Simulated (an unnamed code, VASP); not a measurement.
## Two plane-wave programs on Au

Contents of INCAR:

```
  PREC = Accurate
  ENCUT = 520
  EDIFF = 1E-6
  ISMEAR = -1
  SIGMA = 0.05
  LREAL = False
  LASPH = True
  NELM = 60
  ALGO = Normal
  ISIF = 2
  LWAVE = False
  LCHARG = False
  GGA = CA
  NBANDS = 36
```

Contents of KPOINTS:

```
Automatic mesh
0
Gamma
  13 13 1
```

The input POSCAR:

```
Au
1.0
    2.8626073071      0.0000000000      0.0000000000
   -1.4313036535      2.4790906490      0.0000000000
    0.0000000000      0.0000000000     25.3492000000
Au
5
Direct
    0.8333333333      0.1666666667      0.3153937010
    0.1666666667      0.8333333333      0.4081121168
    0.5000000000      0.5000000000      0.5000000010
    0.8333333333      0.1666666667      0.5918878817
    0.1666666667      0.8333333333      0.6846062996
```

Input for the unnamed code:

```yaml
crystal:
  lattice:
    - [2.8626073071, 0.0, 0.0]
    - [-1.4313036535, 2.479090649, 0.0]
    - [0.0, 0.0, 25.3492]
  atoms:
    - { symbol: Au, position: [0.8333333333, 0.1666666667, 0.315393701] }
    - { symbol: Au, position: [0.1666666667, 0.8333333333, 0.4081121168] }
    - { symbol: Au, position: [0.5, 0.5, 0.500000001] }
    - { symbol: Au, position: [0.8333333333, 0.1666666667, 0.5918878817] }
    - { symbol: Au, position: [0.1666666667, 0.8333333333, 0.6846062996] }
kpoints:
  mp_grid: { grid: [13, 13, 1] }
scf:
  occupations: { method: fermi_dirac, width: 0.05 }
hamiltonian:
  xc: lda
  pseudopotentials: { kind: paw }
output:
  forces: true
  stress: true
  eigenvalues: true
  core_levels:
    shells: { Au: ["4f"] }
    counted_from: fermi_level
    add_spin: false
```

Alike in both runs: task single point; functional LDA; k mesh 13 × 13 × 1; occupations fermi-dirac, width 0.05 eV; no spin polarisation.

|  | VASP | unnamed code |
| --- | --- | --- |
| version | VASP 6.6.1 | unnamed code |
| potentials or method | VASP PAW LDA potentials, release 64 (Au) | PAW with the unnamed code's default frozen-core files, scalar-relativistic |
| plane-wave cutoff (eV) | 520 | 420 |
| valence electrons in the cell | 55 | 95 |

|  | VASP | unnamed code | unnamed code less VASP |
| --- | --- | --- | --- |
| rms of the force components (eV/Å) | 0.009 | 0.001 | -0.0080 |

LDA's correlation is that of Perdew and Zunger in VASP and of Perdew and Wang (1992) in the unnamed code. Atom by atom the forces differ by 0.008 eV/Å (rms over components). VASP's potentials hold 55 valence electrons a cell and the unnamed code's 95, so a difference there can come from the potentials and not from the codes.

Neither program's run includes spin-orbit coupling.

How long it took:

|  | unnamed code | VASP |
| --- | --- | --- |
| wall time | 37 s | not given |
| run on | 2 threads | 1 core |
| processor | Arm Neoverse V2 | AMD EPYC 9R45 (Zen 5) |
| launch command | `dft run input.yaml --threads 2 --pin off --max-ram 4096MiB --backend cpu --events-out ev --progress --plain --runs-dir out` | `mpirun -np 1 vasp_std > vasp.out` |

Each run was timed once on a host shared with other jobs, which can slow it. A time includes anything else that the run computed. The unnamed code was a development build.
